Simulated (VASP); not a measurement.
# FeIBr in VASP: further runs

The runs below take FeIBr through single point, with PBE, LDA.

All numbers are computed with VASP 6.6.1; they aren't measurements. Logs are shortened: lines on timing, memory, paths and dates and some standing lists are left out, and cuts for length are marked.

## Step 1: The cell of the first run

The cell holds a slab with vacuum, 3 atoms: a = 3.643 Å, b = 3.643 Å, c = 30.505 Å, α = 90.00°, β = 90.00°, γ = 120.00°.

## Step 2: Single point, PBE

The input, INCAR:

```
PREC     = Accurate       # precision mode
ENCUT    = 520            # plane-wave cutoff, eV
EDIFF    = 1E-7           # SCF threshold, eV
ISMEAR   = -1             # smearing method
SIGMA    = 0.02           # smearing width, eV
LREAL    = F              # projectors in reciprocal space
LASPH    = T              # aspherical terms in the spheres
NELM     = 80             # most SCF steps
ALGO     = Normal         # electronic algorithm
ISIF     = 2              # what is computed and relaxed
LWAVE    = F              # write WAVECAR
LCHARG   = F              # write CHGCAR
LDIPOL   = T            
IDIPOL   = 3            
DIPOL    = 0.5 0.5 0.295
GGA      = PE             # functional
NBANDS   = 18             # bands
```

The input, KPOINTS:

```
Automatic mesh
0
Gamma
  12 12 1
```

The input, POSCAR:

```
FeIBr
1.0
    3.6433715759      0.0000000000      0.0000000000
   -1.8216857879      3.1552523401      0.0000000000
    0.0000000000      0.0000000000     30.5051164816
Fe Br I
1 1 1
Direct
    0.3333333333      0.6666666667      0.2899643995
    0.6666666667      0.3333333333      0.3487852311
    0.6666666667      0.3333333333      0.2463477929
```

Potentials or basis: VASP PAW PBE potentials, release 64 (Fe, Br, I).

Launch:

```
$ cat potpaw_PBE.64/Fe/POTCAR potpaw_PBE.64/Br/POTCAR potpaw_PBE.64/I/POTCAR > POTCAR
$ mpirun -np 1 vasp_std > vasp.out
```

OUTCAR:

```text
PREC = Accurate
   ENCUT = 520
   EDIFF = 1E-7
   ISMEAR = -1
   LREAL = F
   LASPH = T
   NELM = 80
   ISIF = 2
   GGA = PE

 ion  position               nearest neighbor table
   1  0.333  0.667  0.290-   3 2.49   3 2.49   3 2.49   2 2.76   2 2.76   2 2.76
   2  0.667  0.333  0.349-   1 2.76   1 2.76   1 2.76   3 3.12
   3  0.667  0.333  0.246-   1 2.49   1 2.49   1 2.49   2 3.12

  LATTYP: Found a hexagonal cell.
 ALAT       =     3.6433715759
 C/A-ratio  =     8.3727711671

  Lattice vectors:

 A1 = (   3.6433715759,   0.0000000000,   0.0000000000)
 A2 = (  -1.8216857879,   3.1552523401,   0.0000000000)
 A3 = (   0.0000000000,   0.0000000000,  30.5051164816)

Analysis of symmetry for initial positions (statically):
=====================================================================
 Subroutine PRICEL returns:
 Original cell was already a primitive cell.

 Routine SETGRP: Setting up the symmetry group for a
 hexagonal supercell.

 Subroutine GETGRP returns: Found  6 space group operations
 (whereof  6 operations were pure point group operations)
 out of a pool of 24 trial point group operations.

The static configuration has the point symmetry C_3v.

Analysis of symmetry for dynamics (positions and initial velocities):
=====================================================================
 Subroutine PRICEL returns:
 Original cell was already a primitive cell.

 Routine SETGRP: Setting up the symmetry group for a
 hexagonal supercell.

 Subroutine GETGRP returns: Found  6 space group operations
 (whereof  6 operations were pure point group operations)
 out of a pool of 24 trial point group operations.

The dynamic configuration has the point symmetry C_3v.

 Subroutine INISYM returns: Found  6 space group operations
 (whereof  6 operations are pure point group operations),
 and found     1 'primitive' translations

----------------------------------------------------------------------------------------

                                     Primitive cell

  volume of cell :     350.6794

  direct lattice vectors                    reciprocal lattice vectors
     3.643371576  0.000000000  0.000000000     0.274471044  0.158465931  0.000000000
    -1.821685788  3.155252340  0.000000000     0.000000000  0.316931862  0.000000000
     0.000000000  0.000000000 30.505116482     0.000000000  0.000000000  0.032781386

  length of vectors
     3.643371576  3.643371576 30.505116482     0.316931862  0.316931862  0.032781386

  position of ions in fractional coordinates (direct lattice)
     0.333333333  0.666666667  0.289964400
     0.666666667  0.333333333  0.348785231
     0.666666667  0.333333333  0.246347793

  ion indices of the primitive-cell ions
   primitive index   ion index
                 1           1
                 2           2
                 3           3

----------------------------------------------------------------------------------------

 KPOINTS: Automatic mesh

Automatic generation of k-mesh.
 Grid dimensions read from file:
 generate k-points for:   12   12    1

 Generating k-lattice:

  Cartesian coordinates                     Fractional coordinates (reciprocal lattice)
     0.022872587  0.013205494  0.000000000     0.083333333  0.000000000  0.000000000
     0.000000000  0.026410989  0.000000000     0.000000000  0.083333333  0.000000000
     0.000000000  0.000000000  0.032781386     0.000000000  0.000000000  1.000000000

  Length of vectors
     0.026410989  0.026410989  0.032781386

  Shift w.r.t. Gamma in fractional coordinates (k-lattice)
     0.000000000  0.000000000  0.000000000

 Subroutine IBZKPT returns following result:
 ===========================================

 Found     19 irreducible k-points:

 Following reciprocal coordinates:
            Coordinates               Weight
  0.000000  0.000000  0.000000      1.000000
  0.083333  0.000000  0.000000      6.000000
  0.166667  0.000000  0.000000      6.000000
  0.250000  0.000000  0.000000      6.000000
  0.333333  0.000000  0.000000      6.000000
  0.416667  0.000000  0.000000      6.000000
[... 11 lines left out ...]
  0.333333  0.250000  0.000000     12.000000
  0.333333  0.333333  0.000000      2.000000
   k-points           NKPTS =     19   k-points in BZ     NKDIM =     19   number of bands    NBANDS=     18
   number of dos      NEDOS =    301   number of ions     NIONS =      3
   total plane-waves  NPLWV = 188160
   dimension x,y,z NGX =    28 NGY =   28 NGZ =  240
   dimension x,y,z NGXF=    56 NGYF=   56 NGZF=  480
   ions per type =               1   1   1
   NGX,Y,Z   is equivalent  to a cutoff of  12.78, 12.78, 13.08 a.u.
   NGXF,Y,Z  is equivalent  to a cutoff of  25.55, 25.55, 26.16 a.u.
 SYSTEM =  unknown system
   PREC   = accura    normal or accurate (medium, high low for compatibility)
   ISTART =      0    job   : 0-new  1-cont  2-samecut
   ICHARG =      2    charge: 1-file 2-atom 10-const
   ISPIN  =      1    spin polarized calculation?
   LNONCOLLINEAR =      F non collinear calculations
   LSORBIT =      F    spin-orbit coupling
   LASPH  =      T    aspherical Exc in radial PAW
   ENCUT  =  520.0 eV  38.22 Ry    6.18 a.u.   6.77  6.77 56.72*2*pi/ulx,y,z
   NELM   =     80;   NELMIN=  2; NELMDL= -5     # of ELM steps
   EDIFF  = 0.1E-06   stopping-criterion for ELM
   LREAL  =      F    real-space projection
   EDIFFG = 0.1E-05   stopping-criterion for IOM
   NSW    =      0    number of steps for IOM
   IBRION =     -1    ionic relax: 0-MD 1-quasi-New 2-CG
   NFREE  =      0    steps in history (QN), initial steepest desc. (CG)
   ISIF   =      2    stress and relaxation
   ISYM   =      2    0-nonsym 1-usesym 2-fastsym
   POTIM  = 0.5000    time-step for ionic-motion
   TEBEG  =    0.0;   TEEND  =   0.0 temperature during run
   PSTRESS=    0.0 pullay stress
   NELECT =      22.0000    total number of electrons
   NUPDOWN=      -1.0000    fix difference up-down
   EMIN   =  10.00;   EMAX   =-10.00  energy-range for DOS
   EFERMI =   0.00;   METHOD = LEGACY
   ISMEAR =    -1;   SIGMA  =   0.02  broadening in eV -4-tet -1-fermi 0-gaus
   EFERMI_NEDOS =   21; number of points for ismear=-14 and -15
   IALGO  =     38    algorithm
   IMIX   =      4    mixing-type and parameters
     AMIX     =   0.40;   BMIX     =  1.00
     AMIX_MAG =   1.60;   BMIX_MAG =  1.00
  volume/ion in A,a.u.               =     116.89       788.83
  Fermi-wavevector in a.u.,A,eV,Ry     =   0.650498  1.229262  5.757265  0.423147
  Thomas-Fermi vector in A             =   1.719795
   LORBIT       =      0    0 simple, 1 ext, 2 COOP (PROOUT), +10 PAW based schemes
   GGA     = PE    functional components
   LHFCALC =     F    Hartree Fock is set to
   AEXX    =    0.0000 exact exchange contribution
   IVDW    =     0    specifies the selected vdW correction
   LEPSILON=     F    determine dielectric tensor
   LRPA    =     F    only Hartree local field effects (RPA)
 non-spin polarized calculation
  energy-cutoff  :      520.00
  volume of cell :      350.68
 maximum number of plane-waves:      9472
 NGX is ok and might be reduce to    28
   NGX = 13   NGY = 13   NGZ =113

 number of electron      22.0000001 magnetization

 dipolmoment           0.000000      0.000000      0.133074 electrons x Angstroem

 Free energy of the ion-electron system (eV)
  ---------------------------------------------------
  ext. energy  EPLUGINS =         0.00000000
  ---------------------------------------------------
  free energy    TOTEN  =       -10.47536759 eV

  energy without entropy =      -10.47532972  energy(sigma->0) =      -10.47534866

 E-fermi :  -2.5543     XC(G=0):  -2.3550

 val. band max:       -2.6687939163   @ k =   0.3333   0.3333   0.0000
 cond. band min:      -2.4135442458   @ k =   0.3333   0.3333   0.0000
 fundamental gap:      0.2552496705
 Fermi energy:        -2.5542857208

 k-point     1 :       0.0000    0.0000    0.0000
  band No.  band energies     occupation
      1     -18.2963      2.00000
      2     -17.4284      2.00000
      3      -8.7434      2.00000
      4      -5.9749      2.00000
      5      -5.9749      2.00000
      6      -5.1518      2.00000
[... 10 lines left out ...]
     17       2.0925      0.00000
     18       2.3253      0.00000

 k-point     2 :       0.0833    0.0000    0.0000
  band No.  band energies     occupation
      1     -18.2437      2.00000
      2     -17.3880      2.00000
      3      -8.6774      2.00000
      4      -6.2549      2.00000
      5      -6.0070      2.00000
      6      -5.1502      2.00000
[... 10 lines left out ...]
     17       2.2023      0.00000
     18       2.5688      0.00000

 k-point     3 :       0.1667    0.0000    0.0000
  band No.  band energies     occupation
      1     -18.0961      2.00000
      2     -17.2713      2.00000
      3      -8.4901      2.00000
      4      -6.9707      2.00000
      5      -6.1026      2.00000
      6      -5.3115      2.00000
[... 10 lines left out ...]
     17       2.5039      0.00000
     18       2.8728      0.00000

 k-point     4 :       0.2500    0.0000    0.0000
  band No.  band energies     occupation
      1     -17.8861      2.00000
      2     -17.0930      2.00000
      3      -8.2201      2.00000
      4      -7.8721      2.00000
      5      -6.2477      2.00000
      6      -5.8833      2.00000
[... 270 lines left out ...]
      4      -7.6604      2.00000
      5      -7.5357      2.00000
      6      -6.5968      2.00000
[... 10 lines left out ...]
     17       3.9708      0.00000
     18       4.5102      0.00000

 k-point    18 :       0.3333    0.2500    0.0000
  band No.  band energies     occupation
      1     -17.3724      2.00000
      2     -16.5331      2.00000
      3      -9.0214      2.00000
      4      -8.0106      2.00000
      5      -7.4474      2.00000
      6      -6.6519      2.00000
[... 10 lines left out ...]
     17       4.5007      0.00000
     18       4.8839      0.00000

 k-point    19 :       0.3333    0.3333    0.0000
  band No.  band energies     occupation
      1     -17.3443      2.00000
      2     -16.4945      2.00000
      3      -8.6582      2.00000
      4      -8.5780      2.00000
      5      -7.4058      2.00000
      6      -6.4620      2.00000
[... 10 lines left out ...]
     17       4.6566      0.00000
     18       4.9395      0.00000

------------------------ aborting loop because EDIFF is reached ----------------------------------------

 vacuum level on the upper side and lower side of the slab       (xc-potential included)         1.023        -1.037

  FORCE on cell =-STRESS in cart. coord.  units (eV):
  Direction    XX          YY          ZZ          XY          YZ          ZX
  --------------------------------------------------------------------------------------
  -------------------------------------------------------------------------------------
  Total        0.0072746      0.0072746     -0.0020942      0.0000000      0.0000000      0.0000000
  in kB        0.0332360      0.0332360     -0.0095680      0.0000000      0.0000000      0.0000000
  external PRESSURE =       0.0189680 kB  Pullay stress =       0.0000000 kB

 VOLUME and BASIS-vectors are now :
 -----------------------------------------------------------------------------
  energy-cutoff  :      520.00
  volume of cell :      350.68
      direct lattice vectors                 reciprocal lattice vectors
     3.643371576  0.000000000  0.000000000     0.274471044  0.158465931  0.000000000
    -1.821685788  3.155252340  0.000000000     0.000000000  0.316931862  0.000000000
     0.000000000  0.000000000 30.505116482     0.000000000  0.000000000  0.032781386

 POSITION                                       TOTAL-FORCE (eV/Angst)
 -----------------------------------------------------------------------------------
     -0.00000      2.10350      8.84540        -0.000000      0.000000      0.007081
      1.82169      1.05175     10.63973         0.000000     -0.000000     -0.004108
      1.82169      1.05175      7.51487        -0.000000      0.000000     -0.002973
 -----------------------------------------------------------------------------------
    total drift:                               -0.000000      0.000000      0.000326

  FREE ENERGIE OF THE ION-ELECTRON SYSTEM (eV)
  ---------------------------------------------------
  free  energy   TOTEN  =       -10.4753675921 eV

  energy  without entropy=      -10.4753297227  energy(sigma->0) =      -10.47534866

 vacuum level on the upper side and lower side of the slab         3.017         0.922
```

It took 5.9 min on 1 thread of Intel Xeon Platinum 8488C (Sapphire Rapids), shared host; peak memory 0.55 GiB.

Results:

```
Free energy            : -10.4754 eV
Largest force          : 0.007 eV/Å
Band gap on the k mesh : 0.26 eV, direct
```

Forces in eV/Å, atoms in the order of the input:
```
Fe   0.000  0.000  0.007
Br   0.000  0.000 -0.004
I    0.000  0.000 -0.003
```

Levels at points of the mesh, in eV from the valence-band top:
| k point | band 8 | band 9 | band 10 | band 11 | band 12 | band 13 | band 14 | band 15 |
| --- | --- | --- | --- | --- | --- | --- | --- | --- |
| (0.00, 0.00, 0.00) | -1.89 | -0.80 | -0.15 | -0.15 | 0.96 | 0.96 | 2.83 | 3.69 |
| (0.50, 0.00, 0.00) | -2.30 | -1.22 | -0.42 | -0.33 | 0.45 | 0.69 | 2.99 | 4.35 |

Caveat: spin-orbit coupling is left out, which moves the levels of the heavy elements.

[end of part 1 of 2]
